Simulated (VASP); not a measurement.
Wanted: the native input for a VASP 6.6.1 run.

| Quantity | Value |
| --- | --- |
| Task | relaxation of cell and atoms |
| Functional | PBEsol |
| Potentials or basis | VASP PAW PBE potentials, release 64 (C, O) |
| Cutoff | 600 eV |
| k mesh | 5 × 5 × 10 |
| Occupations | gaussian, width 0.02 eV |
| Spin | no spin polarisation |
| Dipole correction | no |
| Further INCAR settings | ALGO = Normal; EDIFF = 1e-07; IBRION = 2; EDIFFG = -0.01; NSW = 50; ISIF = 3 |

The structure of CO2 lies in POSCAR:

```
CO2
1.0
    5.0631827101      0.0000000000      0.0000000000
    0.0000000000      5.0631827101      0.0000000000
    0.0000000000      0.0000000000      2.1363836642
C O
2 4
Direct
    0.0000000000      0.0000000000      0.0000000000
    0.5000000000      0.5000000000      0.5000000000
    0.3611861920      0.3611861920      0.0000000000
    0.1388138080      0.8611861920      0.5000000000
    0.6388138080      0.6388138080      0.0000000000
    0.8611861920      0.1388138080      0.5000000000
```

These files were run (other wordings do the same):

INCAR

```
SYSTEM = CO2
PREC = Accurate ; ENCUT = 600
EDIFF = 1E-7 ; ISMEAR = 0
SIGMA = 0.02 ; LREAL = .False.
LASPH = .True. ; NELM = 120
ALGO = Normal ; ISIF = 3
LWAVE = .False. ; LCHARG = .False.
GGA = PS ; IBRION = 2
NSW = 50 ; EDIFFG = -0.01
GGA_COMPAT = .False. ; NELMIN = 4
```

KPOINTS

```
regular mesh
0
Gamma
  5 5 10
  0 0 0
```

Potentials or basis: VASP PAW PBE potentials, release 64 (C, O).

The run is started by

```bash
$ cat potpaw_PBE.64/C/POTCAR potpaw_PBE.64/O/POTCAR > POTCAR
$ mpirun -np 1 vasp_std > vasp.out
```

It gave:

```yaml
Relaxed_volume: 8.85 Å³/atom
Relaxed_cell: a = 4.979 Å, b = 4.979 Å, c = 2.142 Å, α = 90.00°, β = 90.00°, γ = 90.00°
Space_group_after_relaxing_to_0.1_Å: P4_2/mnm (No. 136)
Energy_gained_by_relaxing: 0.9 meV/atom
Ionic_steps: 9
Pressure_after_relaxing: 0.1 GPa
Largest_force_after_relaxing: 0.009 eV/Å
Band_gap_on_the_k_mesh: 0.79 eV (least direct gap 1.27 eV)
```

Caveat: semilocal functionals underestimate gaps, and a narrow one can read as zero; the PAW data sets were made with another functional, which shifts forces and pressure a little.

Wall time 4.2 min on 1 thread of Intel Xeon 8481C (shared host), peak memory 0.19 GiB.
